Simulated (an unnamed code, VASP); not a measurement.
# Mg in VASP and in the unnamed code

Contents of INCAR:

```
SYSTEM = Mg
PREC = Accurate
ENCUT = 600
EDIFF = 1E-6
ISMEAR = 0
SIGMA = 0.1
LREAL = .False.
LASPH = .True.
NELM = 80
ALGO = Normal
ISIF = 3
LWAVE = .False.
LCHARG = .False.
GGA = PE
IBRION = 2
NSW = 100
EDIFFG = -0.01
```

The input KPOINTS:

```
Automatic mesh
0
Gamma
  18 18 18
  0 0 0
```

The input POSCAR:

```
Mg
1.0
    2.9395727363      0.0000000000      0.0000000000
    0.0000000000      2.9395727363      0.0000000000
    0.0000000000      0.0000000000      3.0118736244
Mg
1
Direct
    0.0000000000      0.0000000000      0.0000000000
```

Input for the unnamed code:

```yaml
crystal:
  lattice:
    - [2.9395727363, 0.0, 0.0]
    - [0.0, 2.9395727363, 0.0]
    - [0.0, 0.0, 3.0118736244]
  atoms:
    - { symbol: Mg, position: [0.0, 0.0, 0.0] }
basis:
  ecutwfc: 420
kpoints:
  mp_grid: { grid: [18, 18, 18] }
hamiltonian:
  xc: pbe
scf:
  occupations: { method: gaussian, width: 0.1 }
output:
  forces: true
  stress: true
  eigenvalues: true
relax:
  adjacent_minimum: "off"
  f_tol: 0.01
  max_steps: 80
  cell: { stress_tol: 0.05 }
```

Alike in both runs: task relaxation of cell and atoms; functional PBE; k mesh 18 × 18 × 18; occupations gaussian, width 0.1 eV; no spin polarisation.

|  | VASP | unnamed code |
| --- | --- | --- |
| version | VASP 6.6.1 | unnamed code |
| potentials or method | VASP PAW PBE potentials, release 64 (Mg) | scalar-relativistic, plane waves, PAW |
| plane-wave cutoff (eV) | 600 | 420 |
| valence electrons in the cell | 2 | 10 |

|  | VASP | unnamed code | unnamed code less VASP |
| --- | --- | --- | --- |
| gap on the k mesh at the Fermi level, each at its own relaxed structure (eV) | none | none | - |
| relaxed volume (Å³/atom) | 27.45 | 27.56 | +0.112 |
| relaxed length of the cell vector where the two differ most in proportion (Å) | 3.017 | 3.022 | +0.0043 |

A gap of «none» marks a metal or a gap that the smearing closes. VASP's potentials hold 2 valence electrons a cell and the unnamed code's 10, so a difference there can come from the potentials and not from the codes.
